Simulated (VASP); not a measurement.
A run of VASP 6.6.1:

File POSCAR:

```
Ga
1.0
   -2.2393290000      0.0000000000      3.7952470000
    0.0000000000     -4.4846150000      0.0000000000
    2.2393290000      0.0000000000      3.7952470000
Ga
4
Direct
    0.1525000000      0.9215000000      0.1525000000
    0.6525000000      0.5785000000      0.6525000000
    0.8475000000      0.0785000000      0.8475000000
    0.3475000000      0.4215000000      0.3475000000
```

The input INCAR.step1:

```
ALGO     = Normal         # electronic algorithm
EDIFF    = 1E-5           # SCF threshold, eV
ENCUT    = 550            # plane-wave cutoff, eV
GGA      = PE             # functional
GGA_COMPAT= F            
ISMEAR   = 1              # smearing method
LASPH    = T              # aspherical terms in the spheres
LCHARG   = F              # write CHGCAR
LREAL    = F              # projectors in reciprocal space
LWAVE    = T              # write WAVECAR
NBANDS   = 34             # bands
NELM     = 120            # most SCF steps
PREC     = Accurate       # precision mode
SIGMA    = 0.0349         # smearing width, eV
```

Contents of INCAR.step2:

```
ALGO     = Normal         # electronic algorithm
EDIFF    = 1E-6           # SCF threshold, eV
ENCUT    = 550            # plane-wave cutoff, eV
GGA_COMPAT= F            
ISIF     = 2              # what is computed and relaxed
ISMEAR   = 1              # smearing method
ISTART   = 1            
LASPH    = T              # aspherical terms in the spheres
LCHARG   = F              # write CHGCAR
LMIXTAU  = T            
LREAL    = F              # projectors in reciprocal space
LWAVE    = F              # write WAVECAR
METAGGA  = R2SCAN         # meta-GGA
NBANDS   = 34             # bands
NELM     = 120            # most SCF steps
PREC     = Accurate       # precision mode
SIGMA    = 0.0349         # smearing width, eV
```

File KPOINTS:

```
k-points
0
Gamma
  7 6 7
```

Potentials or basis: VASP PAW PBE potentials, release 64 (Ga_d).

Run with:

```sh
$ cat potpaw_PBE.64/Ga_d/POTCAR > POTCAR
$ cp INCAR.step1 INCAR
$ mpirun -np 1 vasp_std > vasp.out
$ cp INCAR.step2 INCAR
$ mpirun -np 1 vasp_std > vasp.out
```

Hardware: 1 thread of Oxide Virtual Turin-like Processor, with other jobs on the host.

How long does it take, and how much memory?

Run time: 13 min on 1 thread of Oxide Virtual Turin-like Processor (shared host), peak memory 0.26 GiB. Counts: k points 64.
